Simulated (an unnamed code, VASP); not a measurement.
## ZnCu2SnSe4: VASP beside the unnamed code

```
Cu Zn Sn Se
1.0
    -2.84970    2.84970    5.69176
     2.84970   -2.84970    5.69176
     2.84970    2.84970   -5.69176
Cu Zn Sn Se
2 1 1 4
Direct
  0.00000 0.00000 0.00000
  0.75000 0.25000 0.50000
  0.25000 0.75000 0.50000
  0.50000 0.50000 0.00000
  0.10333 0.62916 0.99234
  0.37084 0.36319 0.47417
  0.63681 0.11098 0.00766
  0.88902 0.89667 0.52583
```

Alike in both runs: task single point; functional PBE; k mesh 6 × 6 × 6; occupations fermi-dirac, width 0.02 eV; no spin polarisation.

```csv
,VASP,unnamed code
version,VASP 6.6.1,unnamed code
potentials or method,"VASP PAW PBE potentials, release 64 (Cu, Zn, Sn_d, Se)","plane waves, PAW"
plane-wave cutoff (eV),600,420
valence electrons in the cell,72,128
```

```tsv
	VASP	unnamed code	unnamed code less VASP
pressure (GPa)	2.4	2.2	-0.19
rms of the force components (eV/Å)	0.060	0.067	+0.0070
```

Atom by atom the forces differ by 0.007 eV/Å (rms over components). VASP's potentials hold 72 valence electrons a cell and the unnamed code's 128, so a difference there can come from the potentials and not from the codes.

How long it took:

- unnamed code: 43 s of wall time on 2 threads of an AMD EPYC 7R13 (Zen 3), started by `dft run input.yaml --threads 2 --pin off --max-ram 20275MiB --backend cpu --events-out ev --progress --plain --runs-dir out`.

Each time is that of a single run on a shared host, so it is rough. A run may also have computed things that aren't shown. The unnamed code was a development build.
